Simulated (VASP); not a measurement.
A run of VASP 6.6.1 is set up as follows.

INCAR

```
ALGO = Normal ; DIPOL = 0.5 0.5 0.500
EDIFF = 1E-6 ; ENCUT = 520
GGA = PE ; IDIPOL = 3
ISIF = 2 ; ISMEAR = -1
ISPIN = 2 ; LASPH = True
LCHARG = False ; LDIPOL = True
LMAXMIX = 4 ; LORBIT = 11
LREAL = False ; LWAVE = False
MAGMOM = 2.5 2.5 2.5 2.5 ; NBANDS = 28
NELM = 150 ; PREC = Accurate
SIGMA = 0.1
```

KPOINTS

```
k-points
0
Gamma
  11 11 1
```

File POSCAR:

```
Fe
1.0
    4.0041382849      0.0000000000      0.0000000000
   -2.0020691424      3.4676854750      0.0000000000
    0.0000000000      0.0000000000     18.4520000000
Fe
4
Direct
    0.0000000000      0.0000000000      0.4389134456
    0.3333333333      0.6666666667      0.4894393549
    0.6666666667      0.3333333333      0.5105606398
    0.0000000000      0.0000000000      0.5610865594
```

Potentials or basis: VASP PAW PBE potentials, release 64 (Fe).

Run with:

```sh
$ cat potpaw_PBE.64/Fe/POTCAR > POTCAR
$ mpirun -np 1 vasp_std > vasp.out
```

Question: Estimate the site moments.

Answer: Fe +2.91, +2.33 μB.

Question: Predict the largest force.

Answer: 0.038 eV/Å.

Forces on the atoms (eV/Å):
```
Fe   0.000  0.000  0.038
Fe   0.000  0.000 -0.027
Fe   0.000  0.000  0.027
Fe   0.000  0.000 -0.038
```

The PBE single point behind this (4 atoms in its input) took 11 min of wall time on one MPI rank of Intel Xeon 6975P-C. The host was shared, so the time is rough.
